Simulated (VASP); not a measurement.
Input of a VASP 6.6.1 run:

The input INCAR:

```
SYSTEM = YN
PREC = Accurate
ENCUT = 600
EDIFF = 1E-6
ISMEAR = -1
SIGMA = 0.05
LREAL = .False.
LASPH = .True.
NELM = 120
ALGO = Normal
ISIF = 2
LWAVE = .False.
LCHARG = .True.
GGA = PE
LELF = .True.
LVHAR = .True.
NBANDS = 24
GGA_COMPAT = .False.
```

Contents of KPOINTS:

```
Automatic mesh
0
Gamma
  10 10 6
  0 0 0
```

Contents of POSCAR:

```
YN
1.0
    2.8890159253      0.0000000000      0.0000000000
   -1.4445079626      2.5019611832      0.0000000000
    0.0000000000      0.0000000000      5.2455451153
Y N
2 2
Direct
    0.0000000000      0.0000000000      0.0000000000
    0.0000000000      0.0000000000      0.5000000000
    0.3333333333      0.6666666667      0.2500000000
    0.6666666667      0.3333333333      0.7500000000
```

Potentials or basis: VASP PAW PBE potentials, release 64 (Y_sv, N).

The run is started by

```console
$ cat potpaw_PBE.64/Y_sv/POTCAR potpaw_PBE.64/N/POTCAR > POTCAR
$ mpirun -np 1 vasp_std > vasp.out
```

Problem. Estimate the pressure.

Solution. 169.1 GPa.

Problem. Predict the band gap on the k mesh.

Solution. Zero (band 16 reaches 8.32 eV, above the bottom of band 17 at 7.37 eV).

Stress tensor (GPa, compression positive):
```
169.03   0.00   0.00
  0.00 169.03   0.00
  0.00   0.00 169.19
```

The PBE single point behind this (4 atoms in its input) took 40 s on one MPI rank of AMD EPYC 9R45 (Zen 5). The host was shared, so the time is rough.
